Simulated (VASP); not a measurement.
**TcN2: single point with PBEsol**

The system is TcN2.

```
CELL_PARAMETERS angstrom
0.00000 2.44455 2.44455
2.44455 0.00000 2.44455
2.44455 2.44455 0.00000
ATOMIC_POSITIONS crystal
Tc 0.00000 0.00000 0.00000
N 0.75000 0.75000 0.75000
N 0.25000 0.25000 0.25000
```

```
Program                : VASP 6.6.1
Task                   : single point
Functional             : PBEsol
Potentials or basis    : VASP PAW PBE potentials, release 64 (Tc_pv, N)
Cutoff                 : 600 eV
k mesh                 : 8 × 8 × 8
Occupations            : fermi-dirac, width 0.1 eV
Spin                   : no spin polarisation
Dipole correction      : no
Further INCAR settings : ALGO = Normal; EDIFF = 1e-06; NBANDS = 18
```

```yaml
Pressure: -14.7 GPa
Band_gap_on_the_k_mesh: zero (an odd number of electrons rules out a gap without spin polarisation)
```

Levels at points of the mesh, in eV from the Fermi level:
```csv
k point,band 9,band 10,band 11,band 12,band 13,band 14
"(0.00, 0.00, 0.00)",-1.17,-1.17,0.17,0.17,0.17,6.13
"(0.50, 0.00, 0.00)",-2.56,-1.90,-1.90,-0.68,-0.68,2.53
"(0.50, 0.50, 0.00)",-2.94,-2.94,-0.23,0.25,1.28,2.70
```

Wall time 22 s on 1 thread of Intel Xeon 8481C, on a shared host, peak memory 0.17 GiB.

Caveat: the cell stands under tension; the PAW data sets were made with another functional, which shifts forces and pressure a little; an odd number of electrons without spin polarisation forces a metal; a magnetic or distorted state may lie lower.
